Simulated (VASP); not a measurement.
## YSbPb2O6: single point with PBE0

YSbPb2O6:

```xyz
20
Lattice="5.1128 -2.9288 0.0038 5.1128 2.9288 0.0038 -3.2587 0.0000 9.6527" Properties=species:S:1:pos:R:3 pbc="T T T"
Y     4.2981   -1.4474    2.4170
Y     2.6688    1.4474    7.2433
Sb    2.5564    1.4644    0.0019
Sb    0.9271   -1.4644    4.8282
Pb    6.0526    1.6777    1.2343
Pb    2.5436    1.6777    3.5996
Pb    0.9143   -1.6777    8.4260
Pb    4.4233   -1.6777    6.0606
O     5.8656   -1.7343    0.8256
O     2.7307   -1.7343    4.0083
O     1.1013    1.7343    8.8346
O     4.2363    1.7343    5.6520
O    -1.2453    0.2138    8.2057
O     6.5829    0.2138    6.2809
O     8.2123   -0.2138    1.4546
O     0.3840   -0.2138    3.3793
O     1.5034    0.0855    5.9442
O     3.8342    0.0855    8.5424
O     5.4635   -0.0855    3.7160
O     3.1327   -0.0855    1.1179
```

```
Program                            : VASP 6.6.1
Task                               : single point
Functional                         : PBE0
Potentials or basis                : VASP PAW PBE potentials, release 64 (Y_sv, Sb, Pb_d, O)
Cutoff                             : 520 eV
k mesh                             : 2 × 2 × 2
Occupations                        : fermi-dirac, width 0.02 eV
Spin                               : no spin polarisation
Dipole correction                  : no
Grid for exact exchange (PRECFOCK) : Fast
Further INCAR settings             : LREAL = Auto; ALGO = Normal; EDIFF = 1e-06; NBANDS = 96
Share of exact exchange            : 0.25
```

- Pressure: -1.2 GPa
- Largest force: 0.150 eV/Å
- Band gap on the k mesh: 4.69 eV

Forces in eV/Å, atoms in the order of the input:
```
Y    0.000 -0.018  0.000
Y    0.000  0.018  0.000
Sb   0.000  0.000  0.000
Sb   0.000  0.000  0.000
Pb   0.062  0.117  0.019
Pb  -0.062  0.117 -0.019
Pb  -0.062 -0.117 -0.019
Pb   0.062 -0.117  0.019
O    0.125 -0.006 -0.084
O   -0.125 -0.006  0.084
O   -0.125  0.006  0.084
O    0.125  0.006 -0.084
O    0.028  0.102  0.064
O   -0.028  0.102 -0.064
O   -0.028 -0.102 -0.064
O    0.028 -0.102  0.064
O   -0.054 -0.104 -0.074
O    0.054 -0.104  0.074
O    0.054  0.104  0.074
O   -0.054  0.104 -0.074
```

Stress tensor (GPa, compression positive):
```
-0.90  0.00 -0.05
 0.00 -0.92  0.00
-0.05  0.00 -1.75
```

Levels at points of the mesh, in eV from the valence-band top:
| k point | band 76 | band 77 | band 78 | band 79 | band 80 | band 81 | band 82 | band 83 | band 84 | band 85 |
| --- | --- | --- | --- | --- | --- | --- | --- | --- | --- | --- |
| (0.00, 0.00, 0.00) | -0.92 | -0.91 | -0.76 | -0.67 | -0.62 | 5.65 | 5.80 | 6.35 | 7.10 | 7.11 |
| (0.50, 0.00, 0.00) | -1.19 | -0.58 | -0.38 | -0.25 | -0.23 | 5.40 | 5.63 | 5.83 | 6.02 | 6.45 |
| (0.50, 0.50, 0.00) | -0.93 | -0.56 | -0.48 | -0.44 | 0.00 | 4.69 | 5.52 | 5.92 | 5.97 | 6.45 |
| (0.00, 0.00, 0.50) | -1.05 | -0.78 | -0.78 | -0.57 | -0.57 | 6.33 | 6.33 | 6.89 | 6.89 | 7.29 |
| (0.50, 0.00, 0.50) | -1.15 | -0.65 | -0.37 | -0.30 | 0.00 | 4.91 | 5.61 | 5.67 | 6.25 | 6.60 |
| (0.50, 0.50, 0.50) | -1.03 | -0.56 | -0.56 | -0.24 | -0.24 | 5.34 | 5.34 | 6.03 | 6.03 | 6.35 |

Run time: 3.6 min on 1 × NVIDIA H100 80GB with 1 thread of Intel Xeon 8481C, on a shared host, peak memory 1.2 GiB.

Caveat: the k points lie up to 0.63 Å⁻¹ apart; the PAW data sets were made with another functional, which shifts forces and pressure a little; spin-orbit coupling is left out, which moves the levels of the heavy elements. A k mesh can miss the band edges.
